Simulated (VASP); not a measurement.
Input of a VASP 6.6.1 run:

The input INCAR:

```
SYSTEM = Au2S3
PREC = Accurate ; ENCUT = 500
EDIFF = 1E-6 ; ISMEAR = 0
SIGMA = 0.15 ; LREAL = .FALSE.
LASPH = .TRUE. ; NELM = 120
ALGO = Normal ; ISIF = 2
LWAVE = .FALSE. ; LCHARG = .FALSE.
GGA = PE ; NBANDS = 28
GGA_COMPAT = .FALSE.
```

The input KPOINTS:

```
regular mesh
0
G
  3 3 2
  0 0 0
```

POSCAR

```
Au2S3
1.0
    3.7615701056      0.0000000000      0.0000000000
    0.0000000000      3.7615701056      0.0000000000
    0.0000000000      0.0000000000      6.6823796414
S Au
3 2
Direct
    0.0000000000      0.0000000000      0.0000000000
    0.5000000000      0.0000000000      0.6512449809
    0.0000000000      0.5000000000      0.3487550191
    0.5000000000      0.0000000000      0.2673199025
    0.0000000000      0.5000000000      0.7326800975
```

Potentials or basis: VASP PAW PBE potentials, release 64 (S, Au).

Launch:

```bash
$ cat potpaw_PBE.64/S/POTCAR potpaw_PBE.64/Au/POTCAR > POTCAR
$ mpirun -np 1 vasp_std > vasp.out
```

What does it give for the band gap on the k mesh?

Zero (bands 20 and 21 overlap by 0.08 eV).

What does it give for the largest force?

0.064 eV/Å.

What does it give for the pressure?

-0.3 GPa.

Stress tensor (GPa, compression positive):
```
-0.46  0.00  0.00
 0.00 -0.46  0.00
 0.00  0.00 -0.07
```

Caveat: the k points lie up to 0.56 Å⁻¹ apart; spin-orbit coupling is left out, which moves the levels of the heavy elements.

Cost: the PBE single point behind this (5 atoms in its input) took 14 s on one MPI rank of Intel Xeon Platinum 8488C (Sapphire Rapids). The host was shared, so the time is rough.
